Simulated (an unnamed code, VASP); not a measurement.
## One calculation of TaN, two programs

```
CELL_PARAMETERS angstrom
2.93616 0.00000 0.00000
-1.46808 2.54279 0.00000
0.00000 0.00000 2.88461
ATOMIC_POSITIONS crystal
Ta 0.33333 0.66667 0.50000
N 0.00000 0.00000 0.00000
```

Alike in both runs: functional r2SCAN; k mesh 24 × 24 × 20; occupations gaussian, width 0.1 eV; no spin polarisation.

The unnamed code relaxed the structure, and its values are those at the end. VASP's run is a single point on that final structure, the one shown.

```csv
,VASP,unnamed code
version,VASP 6.6.1,unnamed code
potentials or method,"VASP PAW PBE potentials, release 64 (Ta_pv, N)","scalar-relativistic, plane waves, PAW"
plane-wave cutoff (eV),660,500
valence electrons in the cell,16,18
```

```tsv
	VASP	unnamed code	unnamed code less VASP
gap on the k mesh at the Fermi level (eV)	none	none	-
pressure (GPa)	1.6	0.0	-1.65
```

VASP's potentials were made for PBE, not for r2SCAN. A gap of «none» marks a metal or a gap that the smearing closes. With one functional, cell and mesh, what is left measures potentials, basis and numerics. VASP's potentials hold 16 valence electrons a cell and the unnamed code's 18, so a difference there can come from the potentials and not from the codes.

Spin-orbit coupling is off throughout.

Time and hardware:

|  | unnamed code | VASP |
| --- | --- | --- |
| wall time | 5.4 min | not given |
| run on | 1 thread | 1 core |
| processor | Arm Neoverse N1 | virtual AMD Turin |
| launch command | `dft run input.yaml --threads 1 --pin off --max-ram 2560MiB --backend cpu --events-out ev --progress --plain --runs-dir out` | `mpirun -np 1 vasp_std > vasp.out` |

Each run was timed once on a host shared with other jobs, which can slow it. The unnamed code's time covers its whole relaxation, of 4 steps. The unnamed code was a development build.
